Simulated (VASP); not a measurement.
# Li8Br5Cl3 (P1) in VASP: single point with HSE06

Aim: the single point of Li8Br5Cl3 with HSE06.

Everything below comes from runs of VASP 6.6.1. Logs are shortened: lines on timing, memory, paths and dates and some standing lists are left out, and cuts for length are marked.

## 1. The cell of the first run

The typed cell holds 64 atoms: a = 10.582 Å, b = 10.582 Å, c = 10.582 Å, α = 90.00°, β = 90.00°, γ = 90.00°.

## 2. Single point, HSE06

Input file POSCAR:

```
Li8Br5Cl3
1.0
   10.5816240000      0.0000000000      0.0000000000
    0.0000000000     10.5816240000      0.0000000000
    0.0000000000      0.0000000000     10.5816240000
Br Cl Li
20 12 32
Direct
    0.2534750000      0.0008740000      0.0006500000
    0.2499490000      0.4994340000      0.4979680000
    0.7471710000      0.0001650000      0.0014890000
    0.7474190000      0.9989150000      0.4990340000
    0.9998490000      0.2530360000      0.0015580000
    0.9995970000      0.2509520000      0.4991000000
    0.9988120000      0.7466480000      0.0024700000
    0.5009330000      0.7485930000      0.0024000000
    0.5008460000      0.7506400000      0.4978860000
    0.0000860000      0.9974250000      0.2521730000
    0.0009570000      0.9987100000      0.7482000000
    0.9984370000      0.5005180000      0.7500880000
    0.5004300000      0.4979260000      0.7512450000
    0.2530240000      0.2507050000      0.2505430000
    0.2527640000      0.2490640000      0.7503420000
    0.2504580000      0.7486560000      0.2512240000
    0.2500850000      0.7505990000      0.7492510000
    0.7469650000      0.2527440000      0.2502580000
    0.7465310000      0.2509920000      0.7501970000
    0.7494730000      0.7488190000      0.7489360000
    0.2533520000      0.0000270000      0.4998080000
    0.2522710000      0.4982390000      0.0034370000
    0.7477440000      0.5001600000      0.0043910000
    0.7489450000      0.5010820000      0.4954380000
    0.9982090000      0.7479190000      0.4972540000
    0.5002110000      0.2514660000      0.0024880000
    0.4999380000      0.2489180000      0.4983000000
    0.9964890000      0.5021480000      0.2503210000
    0.5003140000      0.0013630000      0.2515740000
    0.4990470000      0.0024470000      0.7486910000
    0.5024450000      0.4984720000      0.2491530000
    0.7491200000      0.7455730000      0.2513040000
    0.0019180000      0.0001100000      0.0020760000
    0.0050630000      0.9943190000      0.4988840000
    0.9948550000      0.4997610000      0.0095840000
    0.9933150000      0.5048720000      0.4905610000
    0.4996150000      0.0091870000      0.0043440000
    0.4945640000      0.0071380000      0.4970320000
    0.5003600000      0.4921670000      0.0086760000
    0.5051200000      0.4928280000      0.4907380000
    0.2591610000      0.2574600000      0.0010310000
    0.2577160000      0.2457250000      0.5001390000
    0.2502000000      0.7409420000      0.0019110000
    0.2450490000      0.7531340000      0.4990400000
    0.7407660000      0.2606640000      0.0018030000
    0.7422050000      0.2577840000      0.4988250000
    0.7495910000      0.7404530000      0.0075420000
    0.7550830000      0.7415170000      0.4926680000
    0.2597290000      0.9983470000      0.2565180000
    0.2595510000      0.9999390000      0.7443690000
    0.2528360000      0.5009540000      0.2441640000
    0.2510060000      0.5000140000      0.7569800000
    0.7413790000      0.9917570000      0.2513170000
    0.7403950000      0.9988110000      0.7491590000
    0.7461900000      0.5057190000      0.2493110000
    0.7478830000      0.5012280000      0.7530330000
    0.9982500000      0.2574100000      0.2515360000
    0.9990080000      0.2496890000      0.7489050000
    0.9926310000      0.7422570000      0.2570550000
    0.9980790000      0.7493880000      0.7414720000
    0.5009830000      0.2507890000      0.2508760000
    0.4997100000      0.2427860000      0.7497510000
    0.5072460000      0.7501880000      0.2510270000
    0.5008810000      0.7579340000      0.7486330000
```

Input file INCAR.step1:

```
ALGO = Normal
EDIFF = 1E-5
ENCUT = 520
GGA = PE
ISIF = 2
ISMEAR = -1
LASPH = True
LCHARG = False
LREAL = Auto
LUSENCCL = False
LWAVE = True
NBANDS = 198
NELM = 100
PREC = Accurate
SIGMA = 0.05
```

Input file INCAR.step2:

```
ALGO = Normal
EDIFF = 1E-6
ENCUT = 520
GGA = PE
HFSCREEN = 0.2079
ISIF = 2
ISMEAR = -1
ISTART = 1
LASPH = True
LCHARG = False
LHFCALC = True
LREAL = Auto
LUSENCCL = False
LWAVE = False
NBANDS = 198
NELM = 100
PREC = Accurate
PRECFOCK = Fast
SIGMA = 0.05
```

Input file KPOINTS:

```
k-points
0
Gamma
  1 1 1
```

Potentials or basis: VASP PAW PBE potentials, release 64 (Br, Cl, Li_sv).

Command:

```sh
cat potpaw_PBE.64/Br/POTCAR potpaw_PBE.64/Cl/POTCAR potpaw_PBE.64/Li_sv/POTCAR > POTCAR
cp INCAR.step1 INCAR
mpirun -np 1 vasp_gam > vasp.out
cp INCAR.step2 INCAR
mpirun -np 1 vasp_gam > vasp.out
```

OUTCAR:

```text
EDIFF = 1E-6
   ENCUT = 520
   GGA = PE
   HFSCREEN = 0.2079
   ISIF = 2
   ISMEAR = -1
   ISTART = 1
   LASPH = True
   LHFCALC = True
   LREAL = Auto
   NELM = 100
   PREC = Accurate
   PRECFOCK = Fast

 ion  position               nearest neighbor table
   1  0.253  0.001  0.001-  37 2.61  33 2.66
   2  0.250  0.499  0.498-  44 2.69  51 2.69  42 2.69
   3  0.747  0.000  0.001-  37 2.62  53 2.65  54 2.67  33 2.70
   4  0.747  0.999  0.499-  53 2.62  54 2.65  38 2.68
   5  1.000  0.253  0.002-  35 2.61  57 2.65  58 2.67  33 2.68
   6  1.000  0.251  0.499-  57 2.62  58 2.64  36 2.69
   7  0.999  0.747  0.002-  35 2.61  47 2.64  43 2.66  33 2.68  59 2.70
   8  0.501  0.749  0.002-  63 2.63  47 2.63  43 2.65  64 2.69
   9  0.501  0.751  0.498-  63 2.61  64 2.65  48 2.69
  10  0.000  0.997  0.252-  34 2.61  33 2.65
  11  0.001  0.999  0.748-  34 2.64  60 2.64  58 2.66  33 2.69
  12  0.998  0.501  0.750-  60 2.64  56 2.65  58 2.65  52 2.67
  13  0.500  0.498  0.751-  56 2.62  52 2.64
  14  0.253  0.251  0.251-  61 2.62  41 2.64  42 2.64  51 2.65  49 2.67  57 2.70
  15  0.253  0.249  0.750-  62 2.61  50 2.64  42 2.65  41 2.66  52 2.66  58 2.69
  16  0.250  0.749  0.251-  51 2.62  44 2.62  43 2.64  49 2.64
  17  0.250  0.751  0.749-  50 2.64  44 2.65  52 2.65  64 2.65  60 2.67  43 2.68
[... 33 lines left out ...]
  51  0.253  0.501  0.244-  22 2.55  16 2.62  14 2.65   2 2.69
  52  0.251  0.500  0.757-  22 2.61  13 2.64  17 2.65  15 2.66  12 2.67
  53  0.741  0.992  0.251-  29 2.55  32 2.61   4 2.62   3 2.65
  54  0.740  0.999  0.749-  30 2.55  20 2.65   4 2.65  19 2.67   3 2.67
  55  0.746  0.506  0.249-  32 2.54  31 2.58  23 2.59  24 2.61  18 2.68
  56  0.748  0.501  0.753-  13 2.62  20 2.62  19 2.65  12 2.65
  57  0.998  0.257  0.252-  28 2.59   6 2.62   5 2.65  18 2.66  14 2.70
  58  0.999  0.250  0.749-   6 2.64  12 2.65  11 2.66  19 2.67   5 2.67  15 2.69
  59  0.993  0.742  0.257-  28 2.54  25 2.54  32 2.58   7 2.70
  60  0.998  0.749  0.741-  25 2.58  20 2.63  12 2.64  11 2.64  17 2.67
  61  0.501  0.251  0.251-  18 2.60  27 2.62  31 2.62  14 2.62  26 2.63
  62  0.500  0.243  0.750-  30 2.54  19 2.61  15 2.61
  63  0.507  0.750  0.251-  32 2.56   9 2.61   8 2.63
  64  0.501  0.758  0.749-  30 2.59  20 2.63   9 2.65  17 2.65   8 2.69

  LATTYP: Found a simple cubic cell.
 ALAT       =    10.5816240000

  Lattice vectors:

 A1 = (  10.5816240000,   0.0000000000,   0.0000000000)
 A2 = (   0.0000000000,  10.5816240000,   0.0000000000)
 A3 = (   0.0000000000,   0.0000000000,  10.5816240000)

Analysis of symmetry for initial positions (statically):
=====================================================================
 Subroutine PRICEL returns:
 Original cell was already a primitive cell.
[... 238 lines left out ...]
   EFERMI_NEDOS =   21; number of points for ismear=-14 and -15
   IALGO  =     38    algorithm
   IMIX   =      1    mixing-type and parameters
     AMIX     =   0.40;   BMIX     =  1.00
     AMIX_MAG =   1.60;   BMIX_MAG =  1.00
  volume/ion in A,a.u.               =      18.51       124.93
  Fermi-wavevector in a.u.,A,eV,Ry     =   1.058212  1.999730 15.235963  1.119812
  Thomas-Fermi vector in A             =   2.193513
   LORBIT       =      0    0 simple, 1 ext, 2 COOP (PROOUT), +10 PAW based schemes
   GGA     = PE    functional components
   LHFCALC =     T    Hartree Fock is set to
   PRECFOCK=fast      Normal, Fast or Accurate (Low or Medium for compatibility)
   ENCUT4O =  -1.0   cutoff for four orbital integrals eV
   NKREDX  =     1    reduce k-point grid by
   NKREDY  =     1    reduce k-point grid by
   NKREDZ  =     1    reduce k-point grid by
   AEXX    =    0.2500 exact exchange contribution
   HFSCREEN=    0.2079 screening length (either q_TF or 0.3 A-1)
   HFSCREENC=   0.2079 screening length for correlation (either q_TF or 0.3 A-1)
   ENCUTFOCK=  -1.0 apply spherical cutoff to Coloumb kernel
   IVDW    =     0    specifies the selected vdW correction
   LEPSILON=     F    determine dielectric tensor
   LRPA    =     F    only Hartree local field effects (RPA)
 non-spin polarized calculation
  energy-cutoff  :      520.00
  volume of cell :     1184.83
 maximum number of plane-waves:     15960
 NGX is ok and might be reduce to    80

 number of electron     319.9999901 magnetization

 Free energy of the ion-electron system (eV)
  ---------------------------------------------------
  ext. energy  EPLUGINS =         0.00000000
  ---------------------------------------------------
  free energy    TOTEN  =      -252.65189993 eV

  energy without entropy =     -252.65189993  energy(sigma->0) =     -252.65189993

 E-fermi :   1.3623     XC(G=0):  -7.2465

 val. band max:        0.1135948651   @ k =   0.0000   0.0000   0.0000
 cond. band min:       6.7325979546   @ k =   0.0000   0.0000   0.0000
 fundamental gap:      6.6190030894
 Fermi energy:         1.3622896698

 k-point     1 :       0.0000    0.0000    0.0000
  band No.  band energies     occupation
      1     -47.1013      2.00000
      2     -47.0951      2.00000
      3     -47.0905      2.00000
      4     -47.0882      2.00000
      5     -47.0859      2.00000
      6     -47.0853      2.00000
[... 164 lines left out ...]
    171       8.4499      0.00000
    172       8.4841      0.00000
 [bands above 172 left out]

------------------------ aborting loop because EDIFF is reached ----------------------------------------

  FORCE on cell =-STRESS in cart. coord.  units (eV):
  Direction    XX          YY          ZZ          XY          YZ          ZX
  --------------------------------------------------------------------------------------
  -------------------------------------------------------------------------------------
  Total        9.3218399      9.0542713      9.6117519     -0.0564279     -0.0487357     -0.0160714
  in kB       12.6053598     12.2435430     12.9973902     -0.0763041     -0.0659024     -0.0217323
  external PRESSURE =      12.6154310 kB  Pullay stress =       0.0000000 kB

 VOLUME and BASIS-vectors are now :
 -----------------------------------------------------------------------------
  energy-cutoff  :      520.00
  volume of cell :     1184.83
      direct lattice vectors                 reciprocal lattice vectors
    10.581624000  0.000000000  0.000000000     0.094503452  0.000000000  0.000000000
     0.000000000 10.581624000  0.000000000     0.000000000  0.094503452  0.000000000
     0.000000000  0.000000000 10.581624000     0.000000000  0.000000000  0.094503452

 POSITION                                       TOTAL-FORCE (eV/Angst)
 -----------------------------------------------------------------------------------
      2.68218      0.00925      0.00688         0.024363      0.005030      0.005153
      2.64487      5.28482      5.26931         0.004942      0.009563     -0.016797
      7.90628      0.00175      0.01576        -0.032199     -0.005132      0.012454
      7.90891     10.57014      5.28059        -0.015863     -0.006790     -0.012560
     10.58003      2.67753      0.01649        -0.006362      0.026361      0.012576
     10.57736      2.65548      5.28129        -0.004130      0.003875     -0.003301
[... 56 lines left out ...]
      5.36749      7.93821      2.65627        -0.060311     -0.005633     -0.009850
      5.30013      8.02017      7.92175        -0.013981     -0.044588      0.019087
 -----------------------------------------------------------------------------------
    total drift:                                0.120039      0.000977     -0.094056

  FREE ENERGIE OF THE ION-ELECTRON SYSTEM (eV)
  ---------------------------------------------------
  free  energy   TOTEN  =      -252.6518999299 eV

  energy  without entropy=     -252.6518999299  energy(sigma->0) =     -252.65189993
```

It took 5.2 min on 1 × NVIDIA H100 80GB with 1 thread of Intel Xeon 8481C, shared host; peak memory 1.6 GiB.

Results:

| Quantity | Value |
| --- | --- |
| Free energy | -252.6519 eV |
| Largest force | 0.099 eV/Å |
| Band gap on the k mesh | 6.62 eV |

Forces on the atoms (eV/Å):
```
Br   0.024  0.005  0.005
Br   0.005  0.010 -0.017
Br  -0.032 -0.005  0.012
Br  -0.016 -0.007 -0.013
Br  -0.006  0.026  0.013
Br  -0.004  0.004 -0.003
Br  -0.011 -0.022  0.018
Br   0.011 -0.010  0.021
Br   0.004 -0.003 -0.013
Br  -0.008 -0.018  0.021
Br   0.005 -0.008 -0.016
Br  -0.006  0.007 -0.001
Br   0.013 -0.015  0.005
Br   0.026  0.006 -0.001
Br   0.022 -0.002 -0.001
Br  -0.004 -0.008  0.005
Br  -0.001 -0.007  0.003
Br  -0.023  0.020  0.007
Br  -0.023  0.004  0.002
Br  -0.005 -0.009  0.000
Cl   0.009  0.001 -0.001
Cl   0.010  0.003  0.012
Cl  -0.006 -0.006  0.021
Cl  -0.004  0.001 -0.018
Cl  -0.011 -0.013 -0.010
Cl   0.000  0.010  0.009
Cl   0.000  0.003 -0.008
Cl  -0.017  0.008  0.004
Cl  -0.004  0.004  0.006
Cl  -0.007  0.009 -0.010
Cl   0.006 -0.006  0.000
Cl  -0.002 -0.005  0.006
Li  -0.026 -0.001 -0.025
Li  -0.055  0.063  0.010
Li   0.054  0.000 -0.026
Li   0.058 -0.058  0.039
Li  -0.004 -0.035 -0.043
Li   0.056 -0.055  0.037
Li  -0.005  0.049 -0.039
Li  -0.059  0.057  0.043
Li  -0.043 -0.048 -0.019
Li  -0.056  0.057  0.002
Li  -0.007  0.038 -0.029
Li   0.051 -0.047  0.014
Li   0.037 -0.019 -0.025
Li   0.053 -0.048  0.018
Li   0.005  0.019 -0.052
Li  -0.061  0.047  0.062
Li  -0.037  0.022 -0.061
Li  -0.034 -0.003  0.061
Li  -0.028 -0.014  0.062
Li  -0.014 -0.001 -0.054
Li   0.039  0.052 -0.015
Li   0.025  0.011  0.012
Li   0.045 -0.052  0.011
Li   0.025 -0.014 -0.032
Li   0.022 -0.052 -0.020
Li   0.019  0.000  0.016
Li   0.055  0.057 -0.054
Li   0.028  0.016  0.044
Li  -0.017 -0.018 -0.009
Li   0.003  0.052  0.001
Li  -0.060 -0.006 -0.010
Li  -0.014 -0.045  0.019
```

Caveat: the k points lie up to 0.59 Å⁻¹ apart; the cutoff is under 1.25 times the usual one of these potentials, so pressure, stress and relaxed cells hold a basis-set (Pulay) error; the PAW data sets were made with another functional, which shifts forces and pressure a little.
